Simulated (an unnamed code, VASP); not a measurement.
## Sr3RhN3 in VASP and in the unnamed code

Contents of INCAR:

```
  PREC = Accurate
  ENCUT = 520
  EDIFF = 1E-8
  ISMEAR = -1
  SIGMA = 0.02
  LREAL = False
  LASPH = True
  NELM = 100
  ALGO = Normal
  ISIF = 2
  LWAVE = False
  LCHARG = False
  GGA = PE
  LEFG = True
  NBANDS = 73
```

KPOINTS

```
Automatic mesh
0
Gamma
  4 4 5
```

POSCAR

```
Sr3RhN3
1.0
    7.6895252977      0.0000000000      0.0000000000
   -3.8447626489      6.6593242509      0.0000000000
    0.0000000000      0.0000000000      5.3062733500
Sr Rh N
6 2 6
Direct
    0.9059411300      0.6366907900      0.2500000000
    0.7307496600      0.0940588700      0.2500000000
    0.3633092100      0.2692503400      0.2500000000
    0.0940588700      0.3633092100      0.7500000000
    0.2692503400      0.9059411300      0.7500000000
    0.6366907900      0.7307496600      0.7500000000
    0.6666666667      0.3333333333      0.7500000000
    0.3333333333      0.6666666667      0.2500000000
    0.8935441400      0.5942948700      0.7500000000
    0.7007507300      0.1064558600      0.7500000000
    0.4057051300      0.2992492700      0.7500000000
    0.1064558600      0.4057051300      0.2500000000
    0.2992492700      0.8935441400      0.2500000000
    0.5942948700      0.7007507300      0.2500000000
```

Input for the unnamed code:

```yaml
crystal:
  lattice:
    - [7.6895252977, 0.0, 0.0]
    - [-3.8447626489, 6.6593242509, 0.0]
    - [0.0, 0.0, 5.30627335]
  atoms:
    - { symbol: Sr, position: [0.90594113, 0.63669079, 0.25] }
    - { symbol: Sr, position: [0.73074966, 0.09405887, 0.25] }
    - { symbol: Sr, position: [0.36330921, 0.26925034, 0.25] }
    - { symbol: Sr, position: [0.09405887, 0.36330921, 0.75] }
    - { symbol: Sr, position: [0.26925034, 0.90594113, 0.75] }
    - { symbol: Sr, position: [0.63669079, 0.73074966, 0.75] }
    - { symbol: Rh, position: [0.6666666667, 0.3333333333, 0.75] }
    - { symbol: Rh, position: [0.3333333333, 0.6666666667, 0.25] }
    - { symbol: "N", position: [0.89354414, 0.59429487, 0.75] }
    - { symbol: "N", position: [0.70075073, 0.10645586, 0.75] }
    - { symbol: "N", position: [0.40570513, 0.29924927, 0.75] }
    - { symbol: "N", position: [0.10645586, 0.40570513, 0.25] }
    - { symbol: "N", position: [0.29924927, 0.89354414, 0.25] }
    - { symbol: "N", position: [0.59429487, 0.70075073, 0.25] }
kpoints:
  mp_grid: { grid: [4, 4, 5] }
scf:
  occupations: { method: fermi_dirac, width: 0.02 }
hamiltonian:
  xc: pbe
  pseudopotentials: { kind: paw, frozen_core: stored }
output:
  forces: true
  stress: true
  populations: true
  efg: { quadrupole_moments_barn: { Sr: 0.305, "N": 0.02044 } }
  write_density: true
  write_potential: true
  elf: true
  volumetric_format: npy
```

Alike in both runs: task electric field gradients; functional PBE; k mesh 4 × 4 × 5; occupations fermi-dirac, width 0.02 eV; no spin polarisation.

|  | VASP | unnamed code |
| --- | --- | --- |
| version | VASP 6.6.1 | unnamed code |
| potentials or method | VASP PAW PBE potentials, release 64 (Sr_sv, Rh_pv, N) | plane-wave PAW, scalar-relativistic |
| plane-wave cutoff (eV) | 520 | 420 |
| valence electrons in the cell | 120 | 124 |

The unnamed code gave:

* pressure (GPa): 0.9
* traceless stress, the component that is largest in VASP (GPa): -0.20
* rms of the force components (eV/Å): 0.062
* size of Vzz on the site where it differs most (V/Å²): 105.4

**Question.** Estimate VASP's values.

**Answer.** Pressure (GPa): 1.1; traceless stress, the component that is largest in VASP (GPa): -0.13; rms of the force components (eV/Å): 0.061; size of Vzz on the site where it differs most (V/Å²): 52.6.

Atom by atom the forces differ by 0.003 eV/Å (rms over components). With one functional, cell and mesh, what is left measures potentials, basis and numerics. VASP's potentials hold 120 valence electrons a cell and the unnamed code's 124, so a difference there can come from the potentials and not from the codes.

Cost of the runs:

- unnamed code: 15 s of wall time on 1 thread of an Intel Xeon Platinum 8375C (Ice Lake), started by `dft run input.yaml --threads 1 --pin off --max-ram 3072MiB --backend cpu --events-out ev --progress --plain --runs-dir out`.

Each time is that of a single run on a shared host, so it is rough. A run may also have computed things that aren't shown. The unnamed code was a development build. These times show the scale of the cost.
